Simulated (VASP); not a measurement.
# CuI (F-43m) in VASP: G0W0 quasiparticle levels with PBEsol

Aim: the G0W0 quasiparticle levels of CuI with PBEsol.

Program: VASP 6.6.1. These are calculated values, not measurements. Logs are shortened: lines on timing, memory, paths and dates and some standing lists are left out, and cuts for length are marked.

**1. The cell of the first run**

The structure is cubic, space group F-43m (No. 216). The conventional cell has a = 6.063 Å, b = 6.063 Å, c = 6.063 Å, α = 90.00°, β = 90.00°, γ = 90.00°. Cu (site symmetry -43m) has 4 I at 2.63 Å within 3.5 Å. Within 3.5 Å of I (site symmetry -43m) lie 4 Cu at 2.63 Å.

**2. G0W0 quasiparticle levels, PBEsol**

The input, POSCAR:

```
CuI
1.0
    0.0000000000      3.0315000000      3.0315000000
    3.0315000000      0.0000000000      3.0315000000
    3.0315000000      3.0315000000      0.0000000000
Cu I
1 1
Direct
    0.2500000000      0.2500000000      0.2500000000
    0.0000000000      0.0000000000      0.0000000000
```

The input, INCAR.step1:

```
PREC = Accurate ; ENCUT = 500
EDIFF = 1E-8 ; ISMEAR = 0
SIGMA = 0.01 ; LREAL = F
LASPH = T ; NELM = 80
ALGO = Normal ; LWAVE = T
LCHARG = F ; GGA = PS
```

The input, INCAR.step2:

```
PREC = Accurate ; ENCUT = 500
EDIFF = 1E-8 ; ISMEAR = 0
SIGMA = 0.01 ; LREAL = F
LASPH = T ; NELM = 1
ALGO = Exact ; LWAVE = T
LCHARG = F ; GGA = PS
NBANDS = 49 ; LOPTICS = T
ISTART = 1
```

The input, INCAR.step3:

```
PREC = Accurate ; ENCUT = 500
EDIFF = 1E-8 ; ISMEAR = 0
SIGMA = 0.01 ; LREAL = F
LASPH = T ; ALGO = EVGW0
LWAVE = F ; LCHARG = F
GGA = PS ; NELMGW = 1
NBANDS = 49 ; ENCUTGW = 150.0
NOMEGA = 96 ; PRECFOCK = Fast
ISTART = 1 ; NBANDSGW = 17
OMEGAMAX = 30
```

The input, KPOINTS:

```
Automatic mesh
0
Gamma
  4 4 4
```

Potentials or basis: VASP PAW PBE potentials, release 64 (Cu_GW, I_GW).

Command:

```
> cat potpaw_PBE.64/Cu_GW/POTCAR potpaw_PBE.64/I_GW/POTCAR > POTCAR
> cp INCAR.step1 INCAR
> mpirun -np 1 vasp_std > vasp.out
> cp INCAR.step2 INCAR
> mpirun -np 1 vasp_std > vasp.out
> cp INCAR.step3 INCAR
> mpirun -np 1 vasp_std > vasp.out
```

OUTCAR:

```text
PREC = Accurate
   ENCUT = 500
   EDIFF = 1E-8
   ISMEAR = 0
   LREAL = F
   LASPH = T
   GGA = PS
   NELMGW = 1
   ENCUTGW = 150.0
   PRECFOCK = Fast
   ISTART = 1

 ion  position               nearest neighbor table
   1  0.250  0.250  0.250-   2 2.63   2 2.63   2 2.63   2 2.63
   2  0.000  0.000  0.000-   1 2.63   1 2.63   1 2.63   1 2.63

  LATTYP: Found a face centered cubic cell.
 ALAT       =     6.0630000000

  Lattice vectors:

 A1 = (   0.0000000000,   3.0315000000,   3.0315000000)
 A2 = (   3.0315000000,   0.0000000000,   3.0315000000)
 A3 = (   3.0315000000,   3.0315000000,   0.0000000000)

Analysis of symmetry for initial positions (statically):
=====================================================================
 Subroutine PRICEL returns:
 Original cell was already a primitive cell.

 Routine SETGRP: Setting up the symmetry group for a
 face centered cubic supercell.

 Subroutine GETGRP returns: Found 24 space group operations
 (whereof 24 operations were pure point group operations)
 out of a pool of 48 trial point group operations.

The static configuration has the point symmetry T_d .

Analysis of symmetry for dynamics (positions and initial velocities):
=====================================================================
 Subroutine PRICEL returns:
 Original cell was already a primitive cell.

 Routine SETGRP: Setting up the symmetry group for a
 face centered cubic supercell.

 Subroutine GETGRP returns: Found 24 space group operations
 (whereof 24 operations were pure point group operations)
 out of a pool of 48 trial point group operations.

The dynamic configuration has the point symmetry T_d .

 Subroutine INISYM returns: Found 24 space group operations
 (whereof 24 operations are pure point group operations),
 and found     1 'primitive' translations

----------------------------------------------------------------------------------------

                                     Primitive cell

  volume of cell :      55.7189

  direct lattice vectors                    reciprocal lattice vectors
     0.000000000  3.031500000  3.031500000    -0.164934851  0.164934851  0.164934851
     3.031500000  0.000000000  3.031500000     0.164934851 -0.164934851  0.164934851
     3.031500000  3.031500000  0.000000000     0.164934851  0.164934851 -0.164934851

  length of vectors
     4.287188414  4.287188414  4.287188414     0.285675541  0.285675541  0.285675541

  position of ions in fractional coordinates (direct lattice)
     0.250000000  0.250000000  0.250000000
     0.000000000  0.000000000  0.000000000

  ion indices of the primitive-cell ions
   primitive index   ion index
                 1           1
                 2           2

----------------------------------------------------------------------------------------

 KPOINTS: Automatic mesh

Automatic generation of k-mesh.
 Grid dimensions read from file:
 generate k-points for:    4    4    4

 Generating k-lattice:

  Cartesian coordinates                     Fractional coordinates (reciprocal lattice)
    -0.041233713  0.041233713  0.041233713     0.250000000  0.000000000  0.000000000
     0.041233713 -0.041233713  0.041233713     0.000000000  0.250000000  0.000000000
     0.041233713  0.041233713 -0.041233713     0.000000000  0.000000000  0.250000000

  Length of vectors
     0.071418885  0.071418885  0.071418885

  Shift w.r.t. Gamma in fractional coordinates (k-lattice)
     0.000000000  0.000000000  0.000000000

 Subroutine IBZKPT returns following result:
 ===========================================

 Found      8 irreducible k-points:

 Following reciprocal coordinates:
            Coordinates               Weight
  0.000000  0.000000  0.000000      1.000000
  0.250000  0.000000  0.000000      8.000000
  0.500000  0.000000  0.000000      4.000000
  0.250000  0.250000  0.000000      6.000000
  0.500000  0.250000  0.000000     24.000000
 -0.250000  0.250000  0.000000     12.000000
  0.500000  0.500000  0.000000      3.000000
 -0.250000  0.500000  0.250000      6.000000
   k-points           NKPTS =      8   k-points in BZ     NKDIM =     64   number of bands    NBANDS=     49
   number of dos      NEDOS =    301   number of ions     NIONS =      2
   total plane-waves  NPLWV =  32768
   dimension x,y,z NGX =    32 NGY =   32 NGZ =   32
   dimension x,y,z NGXF=    64 NGYF=   64 NGZF=   64
   ions per type =               1   1
   NGX,Y,Z   is equivalent  to a cutoff of  12.41, 12.41, 12.41 a.u.
   NGXF,Y,Z  is equivalent  to a cutoff of  24.82, 24.82, 24.82 a.u.
 SYSTEM =  unknown system
   PREC   = accura    normal or accurate (medium, high low for compatibility)
   ISTART =      1    job   : 0-new  1-cont  2-samecut
   ICHARG =      0    charge: 1-file 2-atom 10-const
   ISPIN  =      1    spin polarized calculation?
   LNONCOLLINEAR =      F non collinear calculations
   LSORBIT =      F    spin-orbit coupling
   LASPH  =      T    aspherical Exc in radial PAW
   ENCUT  =  500.0 eV  36.75 Ry    6.06 a.u.   7.82  7.82  7.82*2*pi/ulx,y,z
   NELM   =     60;   NELMIN=  2; NELMDL=  0     # of ELM steps
   EDIFF  = 0.1E-07   stopping-criterion for ELM
   LREAL  =      F    real-space projection
   EDIFFG = 0.1E-06   stopping-criterion for IOM
   NSW    =      0    number of steps for IOM
   IBRION =     -1    ionic relax: 0-MD 1-quasi-New 2-CG
   NFREE  =      0    steps in history (QN), initial steepest desc. (CG)
   ISIF   =      0    stress and relaxation
   ISYM   =      3    0-nonsym 1-usesym 2-fastsym
   POTIM  = 0.5000    time-step for ionic-motion
   TEBEG  =    0.0;   TEEND  =   0.0 temperature during run
   PSTRESS=    0.0 pullay stress
   NELECT =      18.0000    total number of electrons
   NUPDOWN=      -1.0000    fix difference up-down
   EMIN   =  10.00;   EMAX   =-10.00  energy-range for DOS
   EFERMI =   0.00;   METHOD = LEGACY
   ISMEAR =     0;   SIGMA  =   0.01  broadening in eV -4-tet -1-fermi 0-gaus
   EFERMI_NEDOS =   21; number of points for ismear=-14 and -15
   IALGO  =     38    algorithm
   IMIX   =      4    mixing-type and parameters
     AMIX     =   0.40;   BMIX     =  1.00
     AMIX_MAG =   1.60;   BMIX_MAG =  1.00
  volume/ion in A,a.u.               =      27.86       188.00
  Fermi-wavevector in a.u.,A,eV,Ry     =   1.123306  2.122741 17.168055  1.261816
  Thomas-Fermi vector in A             =   2.259971
   LORBIT       =      0    0 simple, 1 ext, 2 COOP (PROOUT), +10 PAW based schemes
   GGA     = PS    functional components
   LHFCALC =     T    Hartree Fock is set to
   PRECFOCK=fast      Normal, Fast or Accurate (Low or Medium for compatibility)
   ENCUT4O =  -1.0   cutoff for four orbital integrals eV
   NKREDX  =     1    reduce k-point grid by
   NKREDY  =     1    reduce k-point grid by
   NKREDZ  =     1    reduce k-point grid by
   AEXX    =    1.0000 exact exchange contribution
   HFSCREEN=    0.0000 screening length (either q_TF or 0.3 A-1)
   HFSCREENC=   0.0000 screening length for correlation (either q_TF or 0.3 A-1)
   ENCUTFOCK=  -1.0 apply spherical cutoff to Coloumb kernel
   IVDW    =     0    specifies the selected vdW correction
   LEPSILON=     F    determine dielectric tensor
   LRPA    =     F    only Hartree local field effects (RPA)
   LRPAFORCE           =     F    calculate RPA forces
   ENCUTGW             = 150.0    cutoff for response function in eV
   ENCUTGWSOFT         = 120.0    soft cutoff for Coulomb kernel in GW response function in eV
   ENCUTLF             =  -1.0    cutoff for local field effects
   NELMGW              =     1    number of iterations in solving QP/BSE equation
   NELMHF              =     1    number of iterations in the inner HF iteration
   NKREDLFX            =     1    NKREDLFY  =   1   NKREDLFZ  =   1
 non-spin polarized calculation
 Gauss-broadening in eV      SIGMA  =   0.01
  energy-cutoff  :      500.00
  volume of cell :       55.72
 maximum number of plane-waves:      1428
  NGX = 18; NGY = 18; NGZ = 18
   NGX = 15   NGY = 15   NGZ = 15
 maximum number of plane-waves:       259
 NGX is ok and might be reduce to    18

 QP shifts <psi_nk| G(iteration)W_0 |psi_nk>: iteration 1
 for sc-GW calculations column KS-energies equals QP-energies in previous step
 and V_xc(KS)=  KS-energies - (<T + V_ion + V_H > + <T+V_H+V_ion>^1  + <V_x>^1)

 k-point   1 :       0.0000    0.0000    0.0000
  band No.  KS-energies  QP-energies   sigma(KS)   V_xc(KS)     V^pw_x(r,r')   Z            occupation Imag(sigma)

      1     -10.2074     -10.4206     -12.3962     -12.0780     -19.0216       0.6702       2.0000       1.2610
      2       0.1761      -0.1752     -14.9361     -14.4089     -20.6591       0.6664       2.0000       0.2588
      3       0.1761      -0.1752     -14.9361     -14.4089     -20.6591       0.6664       2.0000       0.2588
      4       0.1761      -0.1752     -14.9361     -14.4089     -20.6591       0.6664       2.0000       0.2588
      5       1.9533       1.5400     -19.5242     -18.8695     -28.3111       0.6313       2.0000       0.2262
      6       1.9533       1.5400     -19.5242     -18.8695     -28.3111       0.6313       2.0000       0.2262
[... 9 lines left out ...]
     16      13.5338      14.2923      -9.4408     -10.4459      -5.2951       0.7546       0.0000      -0.2846
     17      14.5662      15.0731      -7.1238      -7.7910      -2.4011       0.7596       0.0000      -0.3501

 k-point   2 :       0.2500    0.0000    0.0000
  band No.  KS-energies  QP-energies   sigma(KS)   V_xc(KS)     V^pw_x(r,r')   Z            occupation Imag(sigma)

      1      -9.9474     -10.1346     -12.5119     -12.2340     -19.0515       0.6734       2.0000       1.2094
      2      -0.8389      -1.2245     -12.1781     -11.6268     -15.9309       0.6993       2.0000       0.2487
      3       0.1928      -0.1622     -14.6587     -14.1317     -20.0648       0.6737       2.0000       0.2452
      4       0.1928      -0.1622     -14.6587     -14.1317     -20.0648       0.6737       2.0000       0.2452
      5       1.9439       1.5353     -19.4766     -18.8284     -28.2613       0.6304       2.0000       0.2275
      6       1.9439       1.5353     -19.4766     -18.8284     -28.2613       0.6304       2.0000       0.2275
[... 9 lines left out ...]
     16      12.5954      13.0778      -6.9207      -7.5569      -2.3281       0.7582       0.0000      -0.2796
     17      15.5205      16.2767      -7.9300      -8.9356      -2.9132       0.7520       0.0000      -0.5008

 k-point   3 :       0.5000    0.0000    0.0000
  band No.  KS-energies  QP-energies   sigma(KS)   V_xc(KS)     V^pw_x(r,r')   Z            occupation Imag(sigma)

      1      -9.6507      -9.8043     -12.6733     -12.4436     -19.1120       0.6690       2.0000       1.1410
      2      -1.7958      -2.2591     -10.9855     -10.3314     -14.2061       0.7084       2.0000       0.2858
      3       0.1995      -0.1605     -14.3686     -13.8392     -19.4649       0.6798       2.0000       0.2326
      4       0.1995      -0.1605     -14.3686     -13.8392     -19.4649       0.6798       2.0000       0.2326
      5       1.9814       1.5798     -19.5966     -18.9596     -28.4434       0.6305       2.0000       0.2283
      6       1.9814       1.5798     -19.5966     -18.9596     -28.4434       0.6305       2.0000       0.2283
[... 9 lines left out ...]
     16      14.8020      15.6122      -8.6601      -9.7314      -3.8931       0.7563       0.0000      -0.4204
     17      16.0645      16.7971      -9.0420     -10.0212      -4.2006       0.7481       0.0000      -0.5229

 k-point   4 :       0.2500    0.2500    0.0000
  band No.  KS-energies  QP-energies   sigma(KS)   V_xc(KS)     V^pw_x(r,r')   Z            occupation Imag(sigma)

      1      -9.8603     -10.0380     -12.5502     -12.2864     -19.0616       0.6739       2.0000       1.1934
      2      -0.8907      -1.2519     -12.3829     -11.8615     -16.3431       0.6927       2.0000       0.2613
      3       0.1198      -0.2495     -13.9619     -13.4227     -18.7262       0.6850       2.0000       0.2276
      4       0.1198      -0.2495     -13.9619     -13.4227     -18.7262       0.6850       2.0000       0.2276
      5       1.8534       1.4493     -19.0941     -18.4525     -27.7246       0.6298       2.0000       0.2313
      6       1.9973       1.5855     -19.6381     -18.9873     -28.4833       0.6328       2.0000       0.2250
[... 37 lines left out ...]
      2      -1.2590      -1.6608     -11.4772     -10.9076     -14.7706       0.7055       2.0000       0.2568
      3      -0.4069      -0.8195     -12.5543     -11.9666     -16.3847       0.7021       2.0000       0.2199
      4       0.2155      -0.1439     -14.3135     -13.7865     -19.3236       0.6820       2.0000       0.2287
      5       1.9124       1.5087     -19.3811     -18.7402     -28.1611       0.6300       2.0000       0.2312
      6       1.9523       1.5564     -19.4344     -18.8071     -28.2193       0.6311       2.0000       0.2324
[... 9 lines left out ...]
     16      15.8139      16.5286      -7.7247      -8.6666      -2.7812       0.7587       0.0000      -0.5035
     17      16.0077      16.7890      -8.4042      -9.4330      -3.6183       0.7594       0.0000      -0.4907

 k-point   7 :       0.5000    0.5000    0.0000
  band No.  KS-energies  QP-energies   sigma(KS)   V_xc(KS)     V^pw_x(r,r')   Z            occupation Imag(sigma)

      1      -9.4622      -9.5976     -12.7691     -12.5689     -19.1443       0.6765       2.0000       1.1024
      2      -1.7751      -2.1864     -11.3721     -10.7834     -14.8846       0.6985       2.0000       0.3017
      3       0.0665      -0.3303     -12.7834     -12.2238     -16.3734       0.7091       2.0000       0.1888
      4       0.0665      -0.3303     -12.7834     -12.2238     -16.3734       0.7091       2.0000       0.1888
      5       1.9221       1.5161     -18.6054     -17.9679     -27.0551       0.6368       2.0000       0.2374
      6       2.0058       1.6370     -18.6712     -18.0974     -26.7347       0.6429       2.0000       0.2115
[... 9 lines left out ...]
     16      16.0397      16.8481      -9.1199     -10.1886      -4.4626       0.7564       0.0000      -0.4731
     17      16.0397      16.8481      -9.1199     -10.1886      -4.4626       0.7564       0.0000      -0.4731

 k-point   8 :      -0.2500    0.5000    0.2500
  band No.  KS-energies  QP-energies   sigma(KS)   V_xc(KS)     V^pw_x(r,r')   Z            occupation Imag(sigma)

      1      -9.4584      -9.5905     -12.7700     -12.5755     -19.1512       0.6797       2.0000       1.1050
      2      -1.3063      -1.6738     -11.4309     -10.9103     -14.5518       0.7059       2.0000       0.2528
      3      -0.7226      -1.1764     -12.1324     -11.4852     -15.8785       0.7012       2.0000       0.2339
      4      -0.0292      -0.4436     -12.2277     -11.6510     -15.4034       0.7184       2.0000       0.1775
      5       1.8907       1.5047     -19.4195     -18.8060     -28.2637       0.6292       2.0000       0.2392
      6       1.8972       1.4806     -17.9751     -17.3268     -26.0034       0.6426       2.0000       0.2316
[... 9 lines left out ...]
     16      15.7435      16.3860      -8.2361      -9.0911      -3.4146       0.7514       0.0000      -0.4848
     17      16.2748      17.2510      -8.7330     -10.0276      -3.7833       0.7541       0.0000      -0.5239
```

It took 3.3 min on 1 thread of Intel Xeon 8259CL, shared host; peak memory 0.61 GiB.

Results:

```yaml
Quasiparticle_gap: 2.20 eV
Least_direct_quasiparticle_gap: 2.20 eV
Band_gap_of_the_starting_levels_on_the_mesh: 0.99 eV
Least_direct_gap_of_the_starting_levels_on_the_mesh: 0.99 eV
```

Caveat: the k points lie up to 0.45 Å⁻¹ apart; bands, screening cutoff and mesh are small and nothing is extrapolated, so the quasiparticle values aren't converged; spin-orbit coupling is left out, which moves the levels of the heavy elements.
